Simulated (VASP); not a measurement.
A run of VASP 6.6.1:

The input INCAR:

```
SYSTEM = Zn
PREC     = Accurate       ! precision mode
ENCUT    = 520            ! plane-wave cutoff, eV
EDIFF    = 1E-6           ! SCF threshold, eV
ISMEAR   = -1             ! smearing method
SIGMA    = 0.08           ! smearing width, eV
LREAL    = .FALSE.        ! projectors in reciprocal space
LASPH    = .TRUE.         ! aspherical terms in the spheres
NELM     = 100            ! most SCF steps
ALGO     = Normal         ! electronic algorithm
ISIF     = 2              ! what is computed and relaxed
LWAVE    = .FALSE.        ! write WAVECAR
LCHARG   = .FALSE.        ! write CHGCAR
LDIPOL   = .TRUE.       
IDIPOL   = 3            
DIPOL    = 0.5 0.5 0.500
GGA      = PE             ! functional
NBANDS   = 45             ! bands
```

KPOINTS

```
Automatic mesh
0
G
  16 16 1
  0 0 0
```

POSCAR

```
Zn
1.0
    2.6356265447      0.0000000000      0.0000000000
   -1.3178132723      2.2825195426      0.0000000000
    0.0000000000      0.0000000000     28.7313000000
Zn
6
Direct
    0.8333333333      0.1666666667      0.2835601836
    0.1666666667      0.8333333333      0.3713961366
    0.8333333333      0.1666666667      0.4565703417
    0.1666666667      0.8333333333      0.5434296584
    0.8333333333      0.1666666667      0.6286038638
    0.1666666667      0.8333333333      0.7164398159
```

Potentials or basis: VASP PAW PBE potentials, release 64 (Zn).

Command:

```sh
$ cat potpaw_PBE.64/Zn/POTCAR > POTCAR
$ mpirun -np 1 vasp_std > vasp.out
```

Hardware: 1 thread of Intel Xeon 8259CL (shared host).

How long does it take, and how much memory?

Run time: 10 min on 1 thread of Intel Xeon 8259CL (shared host), peak memory 0.37 GiB. Counts: scf iterations 23, k points 30.
